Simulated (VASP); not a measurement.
MnPt2: single point with PBEsol

MnPt2:

```
Pt Mn
1.0
     2.85840    0.00000    0.00000
    -1.42920    2.47545    0.00000
     0.00000    0.00000    6.53250
Pt Mn
2 1
Direct
  0.66667 0.33333 0.31621
  0.33333 0.66667 0.68379
  0.00000 0.00000 0.00000
```

```json
{"Program": "VASP 6.6.1", "Task": "single point", "Functional": "PBEsol", "Potentials or basis": "VASP PAW PBE potentials, release 64 (Pt, Mn_pv)", "Cutoff": "520 eV", "k mesh": "11 × 11 × 4", "Occupations": "fermi-dirac, width 0.05 eV", "Spin": "no spin polarisation", "Dipole correction": "no", "Further INCAR settings": "ALGO = Normal; EDIFF = 1e-06; NBANDS = 24"}
```

The pressure is -25.9 GPa and the largest force is 0.369 eV/Å. The band gap on the k mesh is zero (an odd number of electrons rules out a gap without spin polarisation).

Forces on the atoms (eV/Å):
```
Pt   0.000  0.000 -0.369
Pt   0.000  0.000  0.369
Mn   0.000  0.000  0.000
```

Stress tensor (GPa, compression positive):
```
-29.89   0.00   0.00
  0.00 -29.89   0.00
  0.00   0.00 -17.93
```

Levels at points of the mesh, in eV from the Fermi level:
```tsv
k point	band 15	band 16	band 17	band 18	band 19	band 20
(0.00, 0.00, 0.00)	-1.14	-1.14	-0.93	-0.32	-0.32	0.32
(0.00, 0.00, 0.50)	-1.81	-1.28	-0.33	-0.33	0.46	0.67
```

Run time: 29 s on 1 thread of Intel(R) Xeon(R) 6975P-C (Granite Rapids), with other jobs on the host, peak memory 0.21 GiB.

Caveat: the cell stands under tension; the PAW data sets were made with another functional, which shifts forces and pressure a little; spin-orbit coupling is left out, which moves the levels of the heavy elements; the run has no spin polarisation. Spin polarisation is off, so any magnetic state and its effect on volume and gap are missing.
